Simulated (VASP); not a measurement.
# Zn (Fm-3m) in VASP: further runs

Zn is run at these levels: LDA; tasks: relaxation of cell and atoms.

Everything below comes from runs of VASP 6.6.1. Logs are shortened: lines on timing, memory, paths and dates and some standing lists are left out, and cuts for length are marked.

## Step 1: The cell of the first run

The structure is cubic, space group Fm-3m (No. 225). Conventional cell: a = 3.489 Å, b = 3.489 Å, c = 3.489 Å, α = 90.00°, β = 90.00°, γ = 90.00°. Within 3.3 Å of Zn (site symmetry m-3m) lie 12 Zn at 2.47 Å.

This isn't the form of Zn at room conditions, which is hcp.

## Step 2: Relaxation of cell and atoms, LDA, target pressure 45 GPa, at which the enthalpy is minimised

INCAR reads:

```
ALGO = Normal ; EDIFF = 1E-7
EDIFFG = -0.005 ; ENCUT = 500
GGA = CA ; GGA_COMPAT = F
IBRION = 2 ; ISIF = 3
ISMEAR = -1 ; LASPH = T
LCHARG = F ; LREAL = F
LWAVE = F ; NELM = 120
NELMIN = 4 ; NSW = 60
PREC = Accurate ; PSTRESS = 450.0
SIGMA = 0.08
```

KPOINTS reads:

```
k-points
0
Gamma
  19 19 19
```

POSCAR reads:

```
Zn
1.0
    0.0000000000      1.7446791692      1.7446791692
    1.7446791692      0.0000000000      1.7446791692
    1.7446791692      1.7446791692      0.0000000000
Zn
1
Direct
    0.0000000000      0.0000000000      0.0000000000
```

Potentials or basis: VASP PAW LDA potentials, release 64 (Zn).

Command:

```console
$ cat potpaw_LDA.64/Zn/POTCAR > POTCAR
$ mpirun -np 1 vasp_std > vasp.out
```

OUTCAR:

```text
EDIFF = 1E-7
   EDIFFG = -0.005
   ENCUT = 500
   GGA = CA
   IBRION = 2
   ISIF = 3
   ISMEAR = -1
   LASPH = T
   LREAL = F
   NELM = 120
   NELMIN = 4
   NSW = 60
   PREC = Accurate
   PSTRESS = 450.0

 ion  position               nearest neighbor table
   1  0.000  0.000  0.000-

  LATTYP: Found a face centered cubic cell.
 ALAT       =     3.4893583384

  Lattice vectors:

 A1 = (   0.0000000000,   1.7446791692,   1.7446791692)
 A2 = (   1.7446791692,   0.0000000000,   1.7446791692)
 A3 = (   1.7446791692,   1.7446791692,   0.0000000000)

Analysis of symmetry for initial positions (statically):
=====================================================================
 Subroutine PRICEL returns:
 Original cell was already a primitive cell.

 Routine SETGRP: Setting up the symmetry group for a
 face centered cubic supercell.

 Subroutine GETGRP returns: Found 48 space group operations
 (whereof 48 operations were pure point group operations)
 out of a pool of 48 trial point group operations.

The static configuration has the point symmetry O_h .

Analysis of symmetry for dynamics (positions and initial velocities):
=====================================================================
 Subroutine PRICEL returns:
 Original cell was already a primitive cell.

 Routine SETGRP: Setting up the symmetry group for a
 face centered cubic supercell.

 Subroutine GETGRP returns: Found 48 space group operations
 (whereof 48 operations were pure point group operations)
 out of a pool of 48 trial point group operations.

The dynamic configuration has the point symmetry O_h .

 Subroutine INISYM returns: Found 48 space group operations
 (whereof 48 operations are pure point group operations),
 and found     1 'primitive' translations

----------------------------------------------------------------------------------------

                                     Primitive cell

  volume of cell :      10.6213

  direct lattice vectors                    reciprocal lattice vectors
     0.000000000  1.744679169  1.744679169    -0.286585642  0.286585642  0.286585642
     1.744679169  0.000000000  1.744679169     0.286585642 -0.286585642  0.286585642
     1.744679169  1.744679169  0.000000000     0.286585642  0.286585642 -0.286585642

  length of vectors
     2.467348943  2.467348943  2.467348943     0.496380893  0.496380893  0.496380893

  position of ions in fractional coordinates (direct lattice)
     0.000000000  0.000000000  0.000000000

  ion indices of the primitive-cell ions
   primitive index   ion index
                 1           1

----------------------------------------------------------------------------------------

 KPOINTS: k-points

Automatic generation of k-mesh.
 Grid dimensions read from file:
 generate k-points for:   19   19   19

 Generating k-lattice:

  Cartesian coordinates                     Fractional coordinates (reciprocal lattice)
    -0.015083455  0.015083455  0.015083455     0.052631579  0.000000000  0.000000000
     0.015083455 -0.015083455  0.015083455     0.000000000  0.052631579  0.000000000
     0.015083455  0.015083455 -0.015083455     0.000000000  0.000000000  0.052631579

  Length of vectors
     0.026125310  0.026125310  0.026125310

  Shift w.r.t. Gamma in fractional coordinates (k-lattice)
     0.000000000  0.000000000  0.000000000

 Subroutine IBZKPT returns following result:
 ===========================================

 Found    220 irreducible k-points:

 Following reciprocal coordinates:
            Coordinates               Weight
  0.000000  0.000000  0.000000      1.000000
  0.052632  0.000000  0.000000      8.000000
  0.105263  0.000000  0.000000      8.000000
  0.157895  0.000000  0.000000      8.000000
  0.210526  0.000000  0.000000      8.000000
  0.263158  0.000000  0.000000      8.000000
[... 16 lines left out ...]
 -0.315789  0.052632  0.000000     24.000000
 -0.263158  0.052632  0.000000     24.000000
 [... further k-points ...]
   k-points           NKPTS =    220   k-points in BZ     NKDIM =    220   number of bands    NBANDS=     10
   number of dos      NEDOS =    301   number of ions     NIONS =      1
   total plane-waves  NPLWV =   5832
   dimension x,y,z NGX =    18 NGY =   18 NGZ =   18
   dimension x,y,z NGXF=    36 NGYF=   36 NGZF=   36
   ions per type =               1
   NGX,Y,Z   is equivalent  to a cutoff of  12.13, 12.13, 12.13 a.u.
   NGXF,Y,Z  is equivalent  to a cutoff of  24.26, 24.26, 24.26 a.u.
 SYSTEM =  unknown system
   PREC   = accura    normal or accurate (medium, high low for compatibility)
   ISTART =      0    job   : 0-new  1-cont  2-samecut
   ICHARG =      2    charge: 1-file 2-atom 10-const
   ISPIN  =      1    spin polarized calculation?
   LNONCOLLINEAR =      F non collinear calculations
   LSORBIT =      F    spin-orbit coupling
   LASPH  =      T    aspherical Exc in radial PAW
   ENCUT  =  500.0 eV  36.75 Ry    6.06 a.u.   4.50  4.50  4.50*2*pi/ulx,y,z
   NELM   =    120;   NELMIN=  4; NELMDL= -5     # of ELM steps
   EDIFF  = 0.1E-06   stopping-criterion for ELM
   LREAL  =      F    real-space projection
   EDIFFG = -.5E-02   stopping-criterion for IOM
   NSW    =     60    number of steps for IOM
   IBRION =      2    ionic relax: 0-MD 1-quasi-New 2-CG
   NFREE  =      1    steps in history (QN), initial steepest desc. (CG)
   ISIF   =      3    stress and relaxation
   ISYM   =      2    0-nonsym 1-usesym 2-fastsym
   POTIM  = 0.5000    time-step for ionic-motion
   TEBEG  =    0.0;   TEEND  =   0.0 temperature during run
   PSTRESS=  450.0 pullay stress
   NELECT =      12.0000    total number of electrons
   NUPDOWN=      -1.0000    fix difference up-down
   EMIN   =  10.00;   EMAX   =-10.00  energy-range for DOS
   EFERMI =   0.00;   METHOD = LEGACY
   ISMEAR =    -1;   SIGMA  =   0.08  broadening in eV -4-tet -1-fermi 0-gaus
   EFERMI_NEDOS =   21; number of points for ismear=-14 and -15
   IALGO  =     38    algorithm
   IMIX   =      4    mixing-type and parameters
     AMIX     =   0.40;   BMIX     =  1.00
     AMIX_MAG =   1.60;   BMIX_MAG =  1.00
  volume/ion in A,a.u.               =      10.62        71.68
  Fermi-wavevector in a.u.,A,eV,Ry     =   1.705073  3.222121 39.555868  2.907274
  Thomas-Fermi vector in A             =   2.784360
   LORBIT       =      0    0 simple, 1 ext, 2 COOP (PROOUT), +10 PAW based schemes
   GGA     = CA    functional components
   LHFCALC =     F    Hartree Fock is set to
   AEXX    =    0.0000 exact exchange contribution
   IVDW    =     0    specifies the selected vdW correction
   LEPSILON=     F    determine dielectric tensor
   LRPA    =     F    only Hartree local field effects (RPA)
 conjugate gradient relaxation of ions
 non-spin polarized calculation
  energy-cutoff  :      500.00
  volume of cell :       10.62
 maximum number of plane-waves:       283
 NGX is ok and might be reduce to    18

--------------------------------------- Ionic step        1  -------------------------------------------

 number of electron      11.9999994 magnetization

 Free energy of the ion-electron system (eV)
  ---------------------------------------------------
  ext. energy  EPLUGINS =         0.00000000
  ---------------------------------------------------
  free energy    TOTEN  =        -1.51234007 eV

  energy without entropy =       -1.50710567  energy(sigma->0) =       -1.50972287

------------------------ aborting loop because EDIFF is reached ----------------------------------------

  FORCE on cell =-STRESS in cart. coord.  units (eV):
  Direction    XX          YY          ZZ          XY          YZ          ZX
  --------------------------------------------------------------------------------------
  -------------------------------------------------------------------------------------
  Total        3.0669033      3.0669033      3.0669033      0.0000000      0.0000000     -0.0000000
  in kB      462.6301671    462.6301671    462.6301671      0.0000000      0.0000000     -0.0000000
  external PRESSURE =      12.6301671 kB  Pullay stress =     450.0000000 kB
[... 59 lines left out ...]
  enthalpy is  TOTEN    =         1.4712822154 eV   P V=        3.0194705285

--------------------------------------- Ionic step        3  -------------------------------------------

 number of electron      11.9999992 magnetization

 Free energy of the ion-electron system (eV)
  ---------------------------------------------------
  ext. energy  EPLUGINS =         0.00000000
  ---------------------------------------------------
  free energy    TOTEN  =        -1.52495476 eV

  energy without entropy =       -1.51972233  energy(sigma->0) =       -1.52233854

 E-fermi :   6.1170     XC(G=0): -13.9222

 val. band max:        6.0212659123   @ k =  -0.4211   0.2105   0.0000
 cond. band min:       6.1591064580   @ k =  -0.4211   0.2105   0.1053
 fundamental gap:      0.1378405457
 Fermi energy:         6.1169625640

 k-point     1 :       0.0000    0.0000    0.0000
  band No.  band energies     occupation
      1      -7.6847      2.00000
      2      -3.0348      2.00000
      3      -3.0348      2.00000
      4      -3.0348      2.00000
      5      -2.3029      2.00000
      6      -2.3029      2.00000
      7      27.6598      0.00000
      8      29.3932      0.00000
      9      29.3932      0.00000
     10      29.3932      0.00000
[... 287 lines left out ...]
 k-point    24 :      -0.2632    0.0526    0.0000
  band No.  band energies     occupation
      1      -5.0894      2.00000
      2      -2.9844      2.00000
      3      -2.8810      2.00000
      4      -2.8633      2.00000
      5      -2.2375      2.00000
      6      -1.9647      2.00000
      7      13.7154      0.00000
      8      23.5136      0.00000
      9      27.7665      0.00000
     10      27.9605      0.00000

 [... further k-points ...]
[... 5 lines left out ...]
  --------------------------------------------------------------------------------------
  -------------------------------------------------------------------------------------
  Total        2.9960616      2.9960616      2.9960616      0.0000000      0.0000000     -0.0000000
  in kB      450.0670287    450.0670287    450.0670287      0.0000000      0.0000000     -0.0000000
  external PRESSURE =       0.0670287 kB  Pullay stress =     450.0000000 kB
[... 16 lines left out ...]
  FREE ENERGIE OF THE ION-ELECTRON SYSTEM (eV)
  ---------------------------------------------------
  free  energy   TOTEN  =        -1.5249547638 eV

  energy  without entropy=       -1.5197223257  energy(sigma->0) =       -1.52233854

  enthalpy is  TOTEN    =         1.4706606139 eV   P V=        2.9956153777

 reached required accuracy - stopping structural energy minimisation
```

Run time: 37 s. Hardware: 1 thread of Intel Xeon 8481C, shared host; peak memory 0.13 GiB.

What came out:

- Free energy: -1.5250 eV
- Relaxed volume: 10.67 Å³/atom
- Relaxed cell: a = 2.471 Å, b = 2.471 Å, c = 2.471 Å, α = 60.00°, β = 60.00°, γ = 60.00°
- Space group after relaxing (to 0.1 Å): Fm-3m (No. 225)
- Energy change on relaxing (the run minimises the enthalpy): -12.6 meV/atom
- Ionic steps: 3
- Pressure after relaxing: 45.0 GPa
- Band gap on the k mesh: zero (bands 6 and 7 overlap by 2.80 eV)

Step by step:
```tsv
step	energy change (eV)	largest force (eV/Å)	pressure (GPa)	volume (Å³)
1	0.0000	0.0000	46.26	10.62
2	-0.0358	0.0000	42.69	10.75
3	-0.0126	0.0000	45.01	10.67
```

Final structure:
```
Zn
1.0
     0.00000    1.74710    1.74710
     1.74710    0.00000    1.74710
     1.74710    1.74710    0.00000
Zn
1
Direct
  0.00000 0.00000 0.00000
```

Levels at points of the mesh, in eV from the Fermi level:
```
           k point  band 4  band 5  band 6  band 7  band 8  band 9
(0.00, 0.00, 0.00)   -9.15   -8.42   -8.42   21.54   23.28   23.28
```

Caveat: the cell is relaxed towards a set pressure, so the run minimises the enthalpy, not the energy.

## Step 3: Relaxation of cell and atoms, LDA

This run uses another cell than the first one, of 13.56 Å³/atom.

INCAR reads:

```
PREC = Accurate
ENCUT = 500
EDIFF = 1E-7
ISMEAR = -1
SIGMA = 0.08
LREAL = F
LASPH = T
NELM = 120
ALGO = Normal
ISIF = 3
LWAVE = F
LCHARG = F
GGA = CA
IBRION = 2
NSW = 60
EDIFFG = -0.005
GGA_COMPAT = F
NELMIN = 4
```

KPOINTS reads:

```
Automatic mesh
0
Gamma
  18 18 18
```

POSCAR reads:

```
Zn
1.0
    0.0000000000      1.8924911395      1.8924911395
    1.8924911395      0.0000000000      1.8924911395
    1.8924911395      1.8924911395      0.0000000000
Zn
1
Direct
    0.0000000000      0.0000000000      0.0000000000
```

Potentials or basis: VASP PAW LDA potentials, release 64 (Zn).

Command:

```console
$ cat potpaw_LDA.64/Zn/POTCAR > POTCAR
$ mpirun -np 1 vasp_std > vasp.out
```

Run time: 44 s. Hardware: 1 thread of Intel Xeon 8481C, shared host; peak memory 0.14 GiB.

Results (log left out):

```
Free energy                           : -1.8509 eV
Relaxed volume                        : 13.61 Å³/atom
Relaxed cell                          : a = 2.680 Å, b = 2.680 Å, c = 2.680 Å, α = 60.00°, β = 60.00°, γ = 60.00°
Space group after relaxing (to 0.1 Å) : Fm-3m (No. 225)
Energy gained by relaxing             : 0.1 meV/atom
Ionic steps                           : 3
Pressure after relaxing               : 0.0 GPa
Band gap on the k mesh                : zero (bands 6 and 7 overlap by 3.01 eV)
```

Final structure:
```yaml
crystal:
  lattice:
    - [0.00000, 1.89496, 1.89496]
    - [1.89496, 0.00000, 1.89496]
    - [1.89496, 1.89496, 0.00000]
  atoms:
    - { symbol: Zn, position: [0.00000, 0.00000, 0.00000] }
```

Levels at points of the mesh, in eV from the Fermi level:
```
           k point  band 2  band 3  band 4  band 5  band 6  band 7  band 8  band 9  band 10
(0.00, 0.00, 0.00)   -7.97   -7.97   -7.97   -7.50   -7.50   19.72   19.72   19.72    19.90
(0.50, 0.00, 0.00)   -7.97   -7.97   -7.15   -7.15   -3.31   -1.20   16.45   16.45    18.37
(0.50, 0.50, 0.00)   -8.72   -7.17   -7.07   -7.07   -1.24    2.15    8.96    8.96    12.96
```

The gap in the log of VASP goes by the Fermi energy; the results here count the filled bands.